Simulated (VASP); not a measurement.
SiIrO:

```xyz
3
Lattice="2.7175 0.0000 0.0000 0.0000 3.7704 0.0000 -0.5464 0.0000 3.7544" Properties=species:S:1:pos:R:3 pbc="T T T"
Si    1.0676    1.8852    1.1780
Ir    1.3805    0.0000    2.4667
O     2.4405    1.8852    0.1097
```

* Program: VASP 6.6.1
* Task: relaxation of cell and atoms
* Functional: PBE
* Potentials or basis: VASP PAW PBE potentials, release 64 (Si, Ir, O)
* Cutoff: 600 eV
* k mesh: 6 × 4 × 4
* Occupations: gaussian, width 0.1 eV
* Spin: no spin polarisation

At the start: pressure 4.8 GPa; volume 12.82 Å³/atom.

Task: Where does the relaxation end?

Result: Over 18 steps the energy falls by 181.8 meV/atom and the volume is 13.93 Å³/atom (+8.6 %); space group Pm (No. 6, to 0.05 Å).

The path:
| step | energy change (eV) | largest force (eV/Å) | pressure (GPa) | volume (Å³) |
| --- | --- | --- | --- | --- |
| 1 | 0.0000 | 0.3303 | 4.82 | 38.47 |
| 2 | -0.1718 | 1.0240 | -4.95 | 40.60 |
| 3 | -0.1894 | 1.3343 | -8.64 | 41.58 |
| 4 | -0.2786 | 1.2983 | -7.24 | 41.50 |
| 5 | -0.3901 | 1.2349 | -4.02 | 41.26 |
| 6 | -0.3541 | 1.1534 | 4.85 | 40.44 |
| 7 | -0.4244 | 1.1541 | -0.80 | 41.00 |
| 8 | -0.4980 | 0.6625 | 1.13 | 40.82 |
| 9 | -0.5152 | 0.6204 | 2.93 | 40.68 |
| 10 | -0.5322 | 0.1630 | 0.67 | 41.25 |
| 11 | -0.5342 | 0.1220 | -0.47 | 41.55 |
| 12 | -0.5375 | 0.1425 | -0.29 | 41.58 |
| 13 | -0.5386 | 0.2975 | -0.06 | 41.60 |
| 14 | -0.5412 | 0.2191 | 0.07 | 41.61 |
| 15 | -0.5442 | 0.1905 | 0.53 | 41.62 |
| 16 | -0.5452 | 0.0594 | 0.01 | 41.75 |
| 17 | -0.5452 | 0.0635 | -0.05 | 41.76 |
| 18 | -0.5454 | 0.0258 | -0.05 | 41.78 |

Final structure:
```
Si Ir O
1.0
     2.64189    0.00000   -0.23404
     0.00000    3.45776    0.00000
    -0.87348    0.00000    4.65044
Si Ir O
1 1 1
Direct
  0.48242 0.50000 0.30228
  0.64916 0.00000 0.63118
  0.86843 0.50000 0.06654
```

Caveat: the k points lie up to 0.45 Å⁻¹ apart in the final cell; an odd number of electrons without spin polarisation forces a metal; a magnetic or distorted state may lie lower.

Run time: the PBE cell relaxation behind this (3 atoms in its input) took 4.8 min of wall time on one MPI rank of Intel Xeon Platinum 8375C (Ice Lake). Command: `mpirun -np 1 vasp_std > vasp.out`. The host was shared with other jobs.
